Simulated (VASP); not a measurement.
# N (Fd-3m) in VASP: a series of runs

N is run at these levels: PBE; tasks: electric field gradients.

All numbers are computed with VASP 6.6.1; they aren't measurements. Logs are shortened: lines on timing, memory, paths and dates and some standing lists are left out, and cuts for length are marked.

### 1 The cell of the first run

The structure is cubic, space group Fd-3m (No. 227). The conventional cell has a = 4.253 Å, b = 4.253 Å, c = 4.253 Å, α = 90.00°, β = 90.00°, γ = 90.00°. Within 2.4 Å of N (site symmetry -43m) lie 4 N at 1.84 Å.

### 2 Electric field gradients, PBE (9.61 Å³/atom)

Contents of INCAR:

```
  PREC = Accurate
  ENCUT = 520
  EDIFF = 1E-8
  ISMEAR = -1
  SIGMA = 0.08
  LREAL = F
  LASPH = T
  NELM = 60
  ALGO = Normal
  ISIF = 2
  LWAVE = F
  LCHARG = F
  GGA = PE
  LEFG = T
  NBANDS = 12
```

Contents of KPOINTS:

```
Automatic mesh
0
Gamma
  13 13 13
```

Contents of POSCAR:

```
N
1.0
    0.0000000000      2.1263703300      2.1263703300
    2.1263703300      0.0000000000      2.1263703300
    2.1263703300      2.1263703300      0.0000000000
N
2
Direct
    0.0000000000      0.0000000000      0.0000000000
    0.2500000000      0.2500000000      0.2500000000
```

Potentials or basis: VASP PAW PBE potentials, release 64 (N).

On the command line:

```
$ cat potpaw_PBE.64/N/POTCAR > POTCAR
$ mpirun -np 1 vasp_std > vasp.out
```

OUTCAR:

```text
PREC = Accurate
   ENCUT = 520
   EDIFF = 1E-8
   ISMEAR = -1
   LREAL = F
   LASPH = T
   NELM = 60
   ISIF = 2
   GGA = PE

 ion  position               nearest neighbor table
   1  0.000  0.000  0.000-
   2  0.250  0.250  0.250-

  LATTYP: Found a face centered cubic cell.
 ALAT       =     4.2527406600

  Lattice vectors:

 A1 = (   0.0000000000,   2.1263703300,   2.1263703300)
 A2 = (   2.1263703300,   0.0000000000,   2.1263703300)
 A3 = (   2.1263703300,   2.1263703300,   0.0000000000)

Analysis of symmetry for initial positions (statically):
=====================================================================
 Subroutine PRICEL returns:
 Original cell was already a primitive cell.

 Routine SETGRP: Setting up the symmetry group for a
 face centered cubic supercell.

 Subroutine GETGRP returns: Found 48 space group operations
 (whereof 24 operations were pure point group operations)
 out of a pool of 48 trial point group operations.

The static configuration has the point symmetry T_d .
 The point group associated with its full space group is O_h .

Analysis of symmetry for dynamics (positions and initial velocities):
=====================================================================
 Subroutine PRICEL returns:
 Original cell was already a primitive cell.

 Routine SETGRP: Setting up the symmetry group for a
 face centered cubic supercell.

 Subroutine GETGRP returns: Found 48 space group operations
 (whereof 24 operations were pure point group operations)
 out of a pool of 48 trial point group operations.

The dynamic configuration has the point symmetry T_d .
 The point group associated with its full space group is O_h .

 Subroutine INISYM returns: Found 48 space group operations
 (whereof 24 operations are pure point group operations),
 and found     1 'primitive' translations

----------------------------------------------------------------------------------------

                                     Primitive cell

  volume of cell :      19.2286

  direct lattice vectors                    reciprocal lattice vectors
     0.000000000  2.126370330  2.126370330    -0.235142483  0.235142483  0.235142483
     2.126370330  0.000000000  2.126370330     0.235142483 -0.235142483  0.235142483
     2.126370330  2.126370330  0.000000000     0.235142483  0.235142483 -0.235142483

  length of vectors
     3.007141759  3.007141759  3.007141759     0.407278728  0.407278728  0.407278728

  position of ions in fractional coordinates (direct lattice)
     0.000000000  0.000000000  0.000000000
     0.250000000  0.250000000  0.250000000

  ion indices of the primitive-cell ions
   primitive index   ion index
                 1           1
                 2           2

----------------------------------------------------------------------------------------

 KPOINTS: Automatic mesh

Automatic generation of k-mesh.
 Grid dimensions read from file:
 generate k-points for:   13   13   13

 Generating k-lattice:

  Cartesian coordinates                     Fractional coordinates (reciprocal lattice)
    -0.018087883  0.018087883  0.018087883     0.076923077  0.000000000  0.000000000
     0.018087883 -0.018087883  0.018087883     0.000000000  0.076923077  0.000000000
     0.018087883  0.018087883 -0.018087883     0.000000000  0.000000000  0.076923077

  Length of vectors
     0.031329133  0.031329133  0.031329133

  Shift w.r.t. Gamma in fractional coordinates (k-lattice)
     0.000000000  0.000000000  0.000000000

 Subroutine IBZKPT returns following result:
 ===========================================

 Found     84 irreducible k-points:

 Following reciprocal coordinates:
            Coordinates               Weight
  0.000000  0.000000  0.000000      1.000000
  0.076923  0.000000  0.000000      8.000000
  0.153846  0.000000  0.000000      8.000000
  0.230769  0.000000  0.000000      8.000000
  0.307692  0.000000  0.000000      8.000000
  0.384615  0.000000  0.000000      8.000000
[... 16 lines left out ...]
  0.384615  0.153846  0.000000     24.000000
  0.461538  0.153846  0.000000     24.000000
 [... further k-points ...]
   k-points           NKPTS =     84   k-points in BZ     NKDIM =     84   number of bands    NBANDS=     12
   number of dos      NEDOS =    301   number of ions     NIONS =      2
   total plane-waves  NPLWV =  13824
   dimension x,y,z NGX =    24 NGY =   24 NGZ =   24
   dimension x,y,z NGXF=    48 NGYF=   48 NGZF=   48
   ions per type =               2
   NGX,Y,Z   is equivalent  to a cutoff of  13.27, 13.27, 13.27 a.u.
   NGXF,Y,Z  is equivalent  to a cutoff of  26.54, 26.54, 26.54 a.u.
 SYSTEM =  unknown system
   PREC   = accura    normal or accurate (medium, high low for compatibility)
   ISTART =      0    job   : 0-new  1-cont  2-samecut
   ICHARG =      2    charge: 1-file 2-atom 10-const
   ISPIN  =      1    spin polarized calculation?
   LNONCOLLINEAR =      F non collinear calculations
   LSORBIT =      F    spin-orbit coupling
   LASPH  =      T    aspherical Exc in radial PAW
   ENCUT  =  520.0 eV  38.22 Ry    6.18 a.u.   5.59  5.59  5.59*2*pi/ulx,y,z
   NELM   =     60;   NELMIN=  2; NELMDL= -5     # of ELM steps
   EDIFF  = 0.1E-07   stopping-criterion for ELM
   LREAL  =      F    real-space projection
   EDIFFG = 0.1E-06   stopping-criterion for IOM
   NSW    =      0    number of steps for IOM
   IBRION =     -1    ionic relax: 0-MD 1-quasi-New 2-CG
   NFREE  =      0    steps in history (QN), initial steepest desc. (CG)
   ISIF   =      2    stress and relaxation
   ISYM   =      2    0-nonsym 1-usesym 2-fastsym
   POTIM  = 0.5000    time-step for ionic-motion
   TEBEG  =    0.0;   TEEND  =   0.0 temperature during run
   PSTRESS=    0.0 pullay stress
   NELECT =      10.0000    total number of electrons
   NUPDOWN=      -1.0000    fix difference up-down
   EMIN   =  10.00;   EMAX   =-10.00  energy-range for DOS
   EFERMI =   0.00;   METHOD = LEGACY
   ISMEAR =    -1;   SIGMA  =   0.08  broadening in eV -4-tet -1-fermi 0-gaus
   EFERMI_NEDOS =   21; number of points for ismear=-14 and -15
   IALGO  =     38    algorithm
   IMIX   =      4    mixing-type and parameters
     AMIX     =   0.40;   BMIX     =  1.00
     AMIX_MAG =   1.60;   BMIX_MAG =  1.00
  volume/ion in A,a.u.               =       9.61        64.88
  Fermi-wavevector in a.u.,A,eV,Ry     =   1.316515  2.487853 23.581790  1.733213
  Thomas-Fermi vector in A             =   2.446622
   LORBIT       =      0    0 simple, 1 ext, 2 COOP (PROOUT), +10 PAW based schemes
   GGA     = PE    functional components
   LHFCALC =     F    Hartree Fock is set to
   AEXX    =    0.0000 exact exchange contribution
   IVDW    =     0    specifies the selected vdW correction
   LEPSILON=     F    determine dielectric tensor
   LRPA    =     F    only Hartree local field effects (RPA)
 non-spin polarized calculation
  energy-cutoff  :      520.00
  volume of cell :       19.23
 maximum number of plane-waves:       533
   NGX = 11   NGY = 11   NGZ = 11

 number of electron      10.0000000 magnetization

 number of electron       9.9999999 magnetization

 Free energy of the ion-electron system (eV)
  ---------------------------------------------------
  ext. energy  EPLUGINS =         0.00000000
  ---------------------------------------------------
  free energy    TOTEN  =       -10.39775431 eV

  energy without entropy =      -10.38497580  energy(sigma->0) =      -10.39136505

 E-fermi :   3.6816     XC(G=0): -10.7322

 val. band max:        3.6576764133   @ k =  -0.4615   0.3846   0.1538
 cond. band min:       3.7832700973   @ k =  -0.3077   0.3846   0.1538
 fundamental gap:      0.1255936840
 Fermi energy:         3.6815981551

 k-point     1 :       0.0000    0.0000    0.0000
  band No.  band energies     occupation
      1     -16.1678      2.00000
      2      -2.6925      2.00000
      3       0.3502      2.00000
      4       0.3502      2.00000
      5       0.3502      2.00000
      6       4.3001      0.00088
      7       4.3001      0.00088
      8       4.3001      0.00088
      9      14.3950      0.00000
     10      25.7061      0.00000
     11      25.7062      0.00000
     12      25.9431      0.00000

 k-point     2 :       0.0769    0.0000    0.0000
  band No.  band energies     occupation
      1     -16.0715      2.00000
      2      -3.2096      2.00000
      3       0.2396      2.00000
      4       0.2396      2.00000
      5       0.5376      2.00000
      6       4.4373      0.00016
      7       4.4373      0.00016
      8       4.4723      0.00010
      9      14.6038      0.00000
     10      24.3145      0.00000
     11      24.3145      0.00000
     12      25.1827      0.00000

 k-point     3 :       0.1538    0.0000    0.0000
  band No.  band energies     occupation
      1     -15.7870      2.00000
      2      -4.3660      2.00000
      3      -0.0321      2.00000
      4      -0.0321      2.00000
      5       0.7366      2.00000
      6       4.7780      0.00000
      7       4.7780      0.00000
      8       5.0144      0.00000
      9      15.1301      0.00000
     10      23.2392      0.00000
     11      23.2392      0.00000
     12      23.8621      0.00000
[... 286 lines left out ...]
 k-point    23 :       0.3846    0.1538    0.0000
  band No.  band energies     occupation
      1     -14.1907      2.00000
      2      -7.8244      2.00000
      3      -1.9763      2.00000
      4      -1.3804      2.00000
      5       2.1810      2.00000
      6       4.8748      0.00000
      7       6.4955      0.00000
      8       7.1877      0.00000
      9      16.6193      0.00000
     10      18.3869      0.00000
     11      24.2288      0.00000
     12      24.6121      0.00000

 k-point    24 :       0.4615    0.1538    0.0000
  band No.  band energies     occupation
      1     -13.5698      2.00000
      2      -8.8124      2.00000
      3      -2.3676      2.00000
      4      -1.4287      2.00000
      5       2.0731      2.00000
      6       5.4152      0.00000
      7       6.5705      0.00000
      8       7.6657      0.00000
      9      16.7350      0.00000
     10      18.3329      0.00000
     11      23.6353      0.00000
     12      24.2276      0.00000

 [... further k-points ...]

------------------------ aborting loop because EDIFF is reached ----------------------------------------

  FORCE on cell =-STRESS in cart. coord.  units (eV):
  Direction    XX          YY          ZZ          XY          YZ          ZX
  --------------------------------------------------------------------------------------
  -------------------------------------------------------------------------------------
  Total       -0.8389173     -0.8389173     -0.8389173      0.0000000      0.0000000      0.0000000
  in kB      -69.9009425    -69.9009425    -69.9009425      0.0000000      0.0000000      0.0000000
  external PRESSURE =     -69.9009425 kB  Pullay stress =       0.0000000 kB

 VOLUME and BASIS-vectors are now :
 -----------------------------------------------------------------------------
  energy-cutoff  :      520.00
  volume of cell :       19.23
      direct lattice vectors                 reciprocal lattice vectors
     0.000000000  2.126370330  2.126370330    -0.235142483  0.235142483  0.235142483
     2.126370330  0.000000000  2.126370330     0.235142483 -0.235142483  0.235142483
     2.126370330  2.126370330  0.000000000     0.235142483  0.235142483 -0.235142483

 POSITION                                       TOTAL-FORCE (eV/Angst)
 -----------------------------------------------------------------------------------
      0.00000      0.00000      0.00000        -0.000000      0.000000     -0.000000
      1.06319      1.06319      1.06319         0.000000     -0.000000      0.000000
 -----------------------------------------------------------------------------------
    total drift:                               -0.000000      0.000000      0.000000

  FREE ENERGIE OF THE ION-ELECTRON SYSTEM (eV)
  ---------------------------------------------------
  free  energy   TOTEN  =       -10.3977543072 eV

  energy  without entropy=      -10.3849757986  energy(sigma->0) =      -10.39136505

 Electric field gradients (V/A^2)
---------------------------------------------------------------------
 ion       V_xx      V_yy      V_zz      V_xy      V_xz      V_yz
---------------------------------------------------------------------
   1       0.000    -0.000     0.000    -0.000    -0.000    -0.000
   2       0.000    -0.000     0.000    -0.000    -0.000    -0.000
---------------------------------------------------------------------

 Electric field gradients after diagonalization (V/A^2)
 (convention: |V_zz| > |V_xx| > |V_yy|)
----------------------------------------------------------------------
 ion       V_xx      V_yy      V_zz     asymmetry (V_yy - V_xx)/ V_zz
----------------------------------------------------------------------
   1       0.000     0.000    -0.000       0.000
   2       0.000     0.000    -0.000       0.000
----------------------------------------------------------------------

           NMR quadrupolar parameters

 Cq : quadrupolar parameter    Cq=e*Q*V_zz/h
 eta: asymmetry parameters     (V_yy - V_xx)/ V_zz
 Q  : nuclear electric quadrupole moment in mb (millibarn)
----------------------------------------------------------------------
 ion       Cq(MHz)       eta       Q (mb)
----------------------------------------------------------------------
   1      -0.000       0.000       1.000
   2      -0.000       0.000       1.000
----------------------------------------------------------------------
```

Wall time 12 s (1 thread of Intel Xeon Platinum 8375C at 2.90GHz (Ice Lake), shared host); peak memory 0.13 GiB.

Results:

```
Free energy                             : -10.3978 eV
Pressure                                : -7.0 GPa
Band gap on the k mesh                  : zero (bands 5 and 6 overlap by 1.19 eV)
Largest electric field gradient by atom : under 0.05 V/Å² on every atom
```

Caveat: the cell stands under tension.

(Part 1 of 2 ends here.)

The gap in the log of VASP goes by the Fermi energy; the results here count the filled bands.